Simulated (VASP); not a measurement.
# Ti2WN3: single point with PBE

Ti2WN3:

```
CELL_PARAMETERS angstrom
2.48582 1.43519 2.75948
-2.48582 1.43519 2.75948
0.00000 -2.87038 2.75948
ATOMIC_POSITIONS crystal
Ti 0.33444 0.33444 0.33444
Ti 0.66556 0.66556 0.66556
W 0.00000 0.00000 0.00000
N 0.83595 0.16405 0.50000
N 0.16405 0.50000 0.83595
N 0.50000 0.83595 0.16405
```

```json
{
  "Program": "VASP 6.6.1",
  "Task": "single point",
  "Functional": "PBE",
  "Potentials or basis": "VASP PAW PBE potentials, release 64 (Ti_sv, W_sv, N)",
  "Cutoff": "600 eV",
  "k mesh": "6 × 6 × 6",
  "Occupations": "gaussian, width 0.1 eV",
  "Spin": "collinear spin",
  "Starting moments": "[1.0, 1.0, 0.0, 0.0, 0.0, 0.0] μB",
  "Dipole correction": "no",
  "Further INCAR settings": "ALGO = Normal; EDIFF = 1e-06; NBANDS = 40"
}
```

```json
{
  "Pressure": "0.8 GPa",
  "Largest force": "0.019 eV/Å",
  "Net moment": "0.00 μB per cell",
  "Valence electrons inside the program's atomic spheres": "Ti 10.44; W 12.07; N 3.72"
}
```

Forces in eV/Å, atoms in the order of the input:
```
Ti   0.000  0.000  0.008
Ti   0.000  0.000 -0.008
W    0.000  0.000  0.000
N   -0.019  0.000  0.000
N    0.010  0.017  0.000
N    0.010 -0.017  0.000
```

Stress tensor (GPa, compression positive):
```
0.90 0.00 0.00
0.00 0.90 0.00
0.00 0.00 0.70
```

Levels at points of the mesh, in eV from the Fermi level:
Spin up:
| k point | band 22 | band 23 | band 24 | band 25 | band 26 | band 27 | band 28 | band 29 | band 30 | band 31 |
| --- | --- | --- | --- | --- | --- | --- | --- | --- | --- | --- |
| (0.00, 0.00, 0.00) | -3.41 | -3.41 | -2.62 | -1.61 | 0.24 | 0.24 | 3.24 | 3.24 | 3.34 | 3.42 |
| (0.50, 0.00, 0.00) | -3.97 | -3.16 | -2.98 | -1.19 | -0.50 | 0.41 | 1.71 | 1.88 | 3.20 | 3.36 |
| (0.50, 0.50, 0.00) | -3.62 | -3.13 | -2.14 | -2.12 | -0.62 | -0.38 | 2.08 | 2.23 | 2.72 | 3.40 |
| (0.50, 0.50, 0.50) | -4.48 | -2.45 | -2.45 | -0.08 | -0.08 | 0.79 | 0.79 | 2.27 | 2.39 | 3.11 |
Spin down:
| k point | band 24 | band 25 | band 26 | band 27 | band 28 | band 29 |
| --- | --- | --- | --- | --- | --- | --- |
| (0.00, 0.00, 0.00) | -2.62 | -1.61 | 0.24 | 0.24 | 3.24 | 3.24 |
| (0.50, 0.00, 0.00) | -2.98 | -1.19 | -0.50 | 0.41 | 1.71 | 1.88 |
| (0.50, 0.50, 0.00) | -2.14 | -2.12 | -0.62 | -0.38 | 2.08 | 2.23 |
| (0.50, 0.50, 0.50) | -2.45 | -0.08 | -0.08 | 0.79 | 0.79 | 2.27 |

It took 5.8 min on 1 thread of Oxide Virtual Turin-like Processor, with other jobs on the host, peak memory 0.25 GiB.

Caveat: spin-orbit coupling is left out, which moves the levels of the heavy elements.
